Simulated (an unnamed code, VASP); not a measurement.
## Two plane-wave programs on Ge

File INCAR:

```
  PREC = Accurate
  ENCUT = 600
  EDIFF = 1E-6
  ISMEAR = 0
  SIGMA = 0.15
  LREAL = F
  LASPH = T
  NELM = 60
  ALGO = Normal
  ISIF = 3
  LWAVE = F
  LCHARG = F
  GGA = PE
  IBRION = 2
  NSW = 100
  EDIFFG = -0.01
```

KPOINTS

```
regular mesh
0
Gamma
  14 14 12
```

POSCAR

```
Ge
1.0
    1.4047252126     -2.5627570860     -0.0119082442
    1.4160376862      2.5689832554     -0.0245228418
   -0.0347576009     -0.0066239101      2.6772794917
Ge
1
Direct
    0.5000000000      0.5000000000      0.0000000000
```

Input for the unnamed code:

```yaml
crystal:
  lattice:
    - [1.4047252126, -2.562757086, -0.0119082442]
    - [1.4160376862, 2.5689832554, -0.0245228418]
    - [-0.0347576009, -0.0066239101, 2.6772794917]
  atoms:
    - { symbol: Ge, position: [0.5, 0.5, 0.0] }
basis:
  ecutwfc: 420
kpoints:
  mp_grid: { grid: [14, 14, 12] }
hamiltonian:
  xc: pbe
scf:
  occupations: { method: gaussian, width: 0.15 }
output:
  forces: true
  stress: true
  eigenvalues: true
  write_density: true
  write_potential: true
  elf: true
  volumetric_format: npy
relax:
  adjacent_minimum: "off"
  f_tol: 0.01
  max_steps: 80
  cell: { stress_tol: 0.1 }
```

Change from the starting cell: cell sheared at random, sigma 0.01, atoms nudged by 0.01 Å; relaxed back.

Alike in both runs: task relaxation of cell and atoms; functional PBE; k mesh 14 × 14 × 12; occupations gaussian, width 0.15 eV; no spin polarisation.

```csv
,VASP,unnamed code
version,VASP 6.6.1,unnamed code
potentials or method,"VASP PAW PBE potentials, release 64 (Ge_d)","scalar-relativistic, plane waves, PAW"
plane-wave cutoff (eV),600,420
valence electrons in the cell,14,14
```

```csv
,VASP,unnamed code,unnamed code less VASP
"gap on the k mesh at the Fermi level, each at its own relaxed structure (eV)",none,none,-
relaxed volume (Å³/atom),19.39,19.38,-0.009
relaxed length of the cell vector where the two differ most in proportion (Å),2.900,2.898,-0.0016
```

A gap of «none» marks a metal or a gap that the smearing closes.

How long it took:

|  | unnamed code | VASP |
| --- | --- | --- |
| wall time | 69 s | not given |
| run on | 1 thread | 1 core |
| processor | Arm Neoverse V2 | Intel Xeon 8259CL |
| launch command | `dft run input.yaml --threads 1 --pin off --max-ram 2560MiB --backend cpu --events-out ev --progress --plain --runs-dir out` | `mpirun -np 1 vasp_std > vasp.out` |

Each time is that of a single run on a shared host, so it is rough. The unnamed code's time covers its whole relaxation, of 5 steps. The unnamed code was a development build.
